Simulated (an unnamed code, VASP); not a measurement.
**One calculation of GaP, two programs**

```
Ga P
1.0
     4.06297    0.00000    0.00000
     0.00000    5.74591    0.00000
     0.00000    0.00000    3.82660
Ga P
2 2
Direct
  0.00000 0.00284 0.00000
  0.50000 0.50284 0.50000
  0.50000 0.24716 0.00000
  0.00000 0.74716 0.50000
```

Alike in both runs: task single point; functional r2SCAN; k mesh 8 × 6 × 8; occupations gaussian, width 0.02 eV; no spin polarisation.

```csv
,VASP,unnamed code
version,VASP 6.6.1,unnamed code
potentials or method,"VASP PAW PBE potentials, release 64 (Ga_d, P), cutoff 550 eV","scalar-relativistic, plane waves, PAW"
valence electrons in the cell,36,36
```

The unnamed code gave:

| Quantity | Value |
| --- | --- |
| gap on the k mesh at the Fermi level (eV) | 1.15 |
| least direct gap on the mesh (eV) | 1.15 |
| pressure (GPa) | -6.8 |
| rms of the force components (eV/Å) | 0.020 |

Problem. Which values does VASP return?

Solution. gap on the k mesh at the Fermi level (eV): 1.13; least direct gap on the mesh (eV): 1.13; pressure (GPa): -6.9; rms of the force components (eV/Å): 0.016.

VASP's potentials were made for PBE, not for r2SCAN.

Cost of the runs:

- unnamed code: 13 s of wall time on 4 threads of an Intel Xeon Platinum 8375C (Ice Lake), started by `dft run input.yaml --threads 4 --pin off --max-ram 12288MiB --backend cpu --events-out ev --progress --plain --runs-dir out`.

Each time is that of a single run on a shared host, so it is rough. A run may also have computed things that aren't shown. The unnamed code was a development build.
